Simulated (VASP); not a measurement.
Runs of VASP 6.6.1 on SiC. The structure is that of space group F-43m (No. 216), or close to it. The cells are those of the table. 

```tsv
task	level	cell	k mesh	cutoff (eV)	smearing	dipole correction	tolerance level	purpose	route	gap on the mesh (eV)	pressure (GPa)
relaxation of cell and atoms	PBEsol	relaxed to 10 GPa from a = 3.082 Å, angles 60.0°, 2 atoms	10 × 10 × 10	600	fermi-dirac 0.05 eV	no	-	-	-	(b)	9.9
relaxation of cell and atoms	PBEsol	relaxed to 20 GPa from a = 3.082 Å, angles 60.0°, 2 atoms	10 × 10 × 10	600	fermi-dirac 0.05 eV	no	-	-	-	1.16	19.9
single point	b88 exchange, pbe correlation	a = 3.098 Å, angles 60.0°, 2 atoms	10 × 10 × 10	600	fermi-dirac 0.05 eV	no	-	-	-	1.38	(a)
band structure	TB-mBJ	a = 3.082 Å, angles 60.0°, 2 atoms	14 × 14 × 14	640	gaussian 0.03 eV	-	standard	bands	KPOINTS_OPT	2.35	-
relaxation of cell and atoms	PBEsol	relaxed to 5 GPa from a = 3.082 Å, angles 60.0°, 2 atoms	10 × 10 × 10	600	fermi-dirac 0.05 eV	no	-	-	-	1.21	5.0
```

Alike in all rows: potentials or basis VASP PAW PBE potentials, release 64 (Si, C); no spin polarisation.

Problem. Fill in the values left out.

Solution. (a) -0.2; (b) 1.20.

Caveats: the PAW data sets were made with another functional, which shifts forces and pressure a little (at least some runs); the cell is relaxed towards a set pressure, so the run minimises the enthalpy, not the energy (at least some runs).

A k mesh can miss the band edges.

Time and hardware: 5 timed runs behind this (inputs of 2 atoms) took 16 s to 6.6 min of wall time each (median 25 s), on one MPI rank of various AMD EPYC and Intel Xeon processors. Among them: PBEsol cell relaxation (3 runs), 24 to 32 s each; TB-mBJ band structure, 6.6 min. Launch command: `mpirun -np 1 vasp_std > vasp.out`. The times give a sense of scale, and aren't a controlled comparison. The hosts were shared with other jobs.
